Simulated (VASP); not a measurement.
Wanted: the native input for a VASP 6.6.1 run.

```yaml
Task: single point
Functional: PBE
Dispersion: D3(BJ)
Potentials_or_basis: VASP PAW PBE potentials, release 64 (Ta_pv)
Cutoff: 400 eV
k_mesh: 6 × 6 × 1
Occupations: gaussian, width 0.1 eV
Spin: no spin polarisation
Dipole_correction: yes
Further_INCAR_settings: ALGO = Normal; EDIFF = 1e-06; NBANDS = 42; NELMDL = -8
```

The structure of Ta lies in POSCAR:

```
Ta
1.0
    4.6456887174      0.0000000000      0.0000000000
   -2.3228443587      4.0232844473      0.0000000000
    0.0000000000      0.0000000000     18.7414861922
Ta
6
Direct
    0.6666666667      0.3333333333      0.3735029297
    0.3333333333      0.6666666667      0.4241017578
    0.0000000000      0.0000000000      0.4747005859
    0.6666666667      0.3333333333      0.5240752854
    0.3333333333      0.6666666667      0.5685567662
    0.0000000000      0.0000000000      0.6128908728
```

The input as run:

INCAR

```
ALGO = Normal
DIPOL = 0.5 0.5 0.496
EDIFF = 1E-6
ENCUT = 400
GGA = PE
GGA_COMPAT = False
IDIPOL = 3
ISIF = 2
ISMEAR = 0
IVDW = 12
LASPH = True
LCHARG = False
LDIPOL = True
LREAL = False
LWAVE = False
NBANDS = 42
NELM = 120
NELMDL = -8
PREC = Accurate
SIGMA = 0.1
```

KPOINTS

```
k-points
0
Gamma
  6 6 1
```

Potentials or basis: VASP PAW PBE potentials, release 64 (Ta_pv).

The run is started by

```sh
$ cat potpaw_PBE.64/Ta_pv/POTCAR > POTCAR
$ mpirun -np 1 vasp_std > vasp.out
```

It gave:

* Largest force: 1.877 eV/Å
* Dispersion energy per atom: -0.375 eV

It took 3 min on 1 thread of Intel Xeon 8481C, with other jobs on the host, peak memory 0.33 GiB.
